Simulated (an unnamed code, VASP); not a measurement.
**One calculation of WC, two programs**

The input INCAR:

```
PREC = Accurate ; ENCUT = 520
EDIFF = 1E-6 ; ISMEAR = 0
SIGMA = 0.15 ; LREAL = F
LASPH = T ; NELM = 80
ALGO = Normal ; ISIF = 2
LWAVE = F ; LCHARG = F
GGA = PS ; NBANDS = 16
```

The input KPOINTS:

```
regular mesh
0
Gamma
  18 18 18
```

File POSCAR:

```
WC
1.0
    0.0000000000      2.1926840000      2.1926840000
    1.9460070500      0.0000000000      2.1926840000
    1.9460070500      2.1926840000      0.0000000000
W C
1 1
Direct
    0.0000000000      0.0000000000      0.0000000000
    0.5000000000      0.5000000000      0.5000000000
```

Input for the unnamed code:

```yaml
crystal:
  lattice:
    - [0.0, 2.192684, 2.192684]
    - [1.94600705, 0.0, 2.192684]
    - [1.94600705, 2.192684, 0.0]
  atoms:
    - { symbol: W, position: [0.0, 0.0, 0.0] }
    - { symbol: C, position: [0.5, 0.5, 0.5] }
basis:
  ecutwfc: 420
kpoints:
  mp_grid: { grid: [18, 18, 18] }
hamiltonian:
  xc: pbesol
scf:
  occupations: { method: gaussian, width: 0.15 }
output:
  forces: true
  stress: true
  eigenvalues: true
```

Change from the starting cell: strain -0.1125 x Voigt [1, 0, 0, 0, 0, 0], atoms carried along.

Alike in both runs: task single point; functional PBEsol; k mesh 18 × 18 × 18; occupations gaussian, width 0.15 eV; no spin polarisation.

```csv
,VASP,unnamed code
version,VASP 6.6.1,unnamed code
potentials or method,"VASP PAW PBE potentials, release 64 (W_sv, C)","scalar-relativistic, plane waves, PAW"
plane-wave cutoff (eV),520,420
valence electrons in the cell,18,18
```

|  | VASP | unnamed code | unnamed code less VASP |
| --- | --- | --- | --- |
| gap on the k mesh at the Fermi level (eV) | none | none | - |
| pressure (GPa) | 60.4 | 58.6 | -1.78 |
| traceless stress, the component that is largest in VASP (GPa) | 90.76 | 90.25 | -0.509 |

VASP's potentials were made for PBE, not for PBEsol. A gap of «none» marks a metal or a gap that the smearing closes. Both programs put the cell under a high pressure, so it lies far from rest at this level.

Neither program's run includes spin-orbit coupling. Noted on VASP's run: the cell as given lies far from equilibrium.

Run times:

|  | unnamed code | VASP |
| --- | --- | --- |
| wall time | 4.7 s | not given |
| run on | 1 thread | 1 core |
| processor | not recorded | AMD EPYC 7571 |
| launch command | `dft run input.yaml --threads 1 --pin off --max-ram 1228MiB --backend cpu --events-out ev --progress --plain --runs-dir out` | `mpirun -np 1 vasp_std > vasp.out` |

Each run was timed once on a shared host, so it is rough. A run may also have computed things that aren't shown. The unnamed code was a development build.
